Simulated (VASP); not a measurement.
Input of a VASP 6.6.1 run:

The input INCAR:

```
SYSTEM = Pb
PREC = Accurate
ENCUT = 600
EDIFF = 1E-7
ISMEAR = 0
SIGMA = 0.1
LREAL = .False.
LASPH = .True.
NELM = 80
ALGO = Normal
ISIF = 3
LWAVE = .False.
LCHARG = .False.
GGA = PE
IBRION = 2
NSW = 80
EDIFFG = -0.01
```

The input KPOINTS:

```
regular mesh
0
Gamma
  14 14 14
  0 0 0
```

POSCAR

```
Pb
1.0
    0.0000000000      2.5173903557      2.5173903557
    2.5173903557      0.0000000000      2.5173903557
    2.5173903557      2.5173903557      0.0000000000
Pb
1
Direct
    0.0000000000      0.0000000000      0.0000000000
```

Potentials or basis: VASP PAW PBE potentials, release 64 (Pb_d).

Launch:

```sh
$ cat potpaw_PBE.64/Pb_d/POTCAR > POTCAR
$ mpirun -np 1 vasp_std > vasp.out
```

Q: Predict the space group after relaxing (to 0.1 Å).

A: Fm-3m (No. 225).

Q: What does it give for the band gap on the k mesh?

A: Zero (bands 7 and 8 overlap by 8.44 eV).

Final structure:
```yaml
crystal:
  lattice:
    - [0.00000, 2.52089, 2.52089]
    - [2.52089, 0.00000, 2.52089]
    - [2.52089, 2.52089, 0.00000]
  atoms:
    - { symbol: Pb, position: [0.00000, 0.00000, 0.00000] }
```

Caveat: spin-orbit coupling is left out, which moves the levels of the heavy elements.

Run time: the PBE cell relaxation behind this needed 37 s of wall time on one MPI rank of Intel Xeon Platinum 8259CL (Skylake/Cascade Lake). The host was shared, so the time is rough.
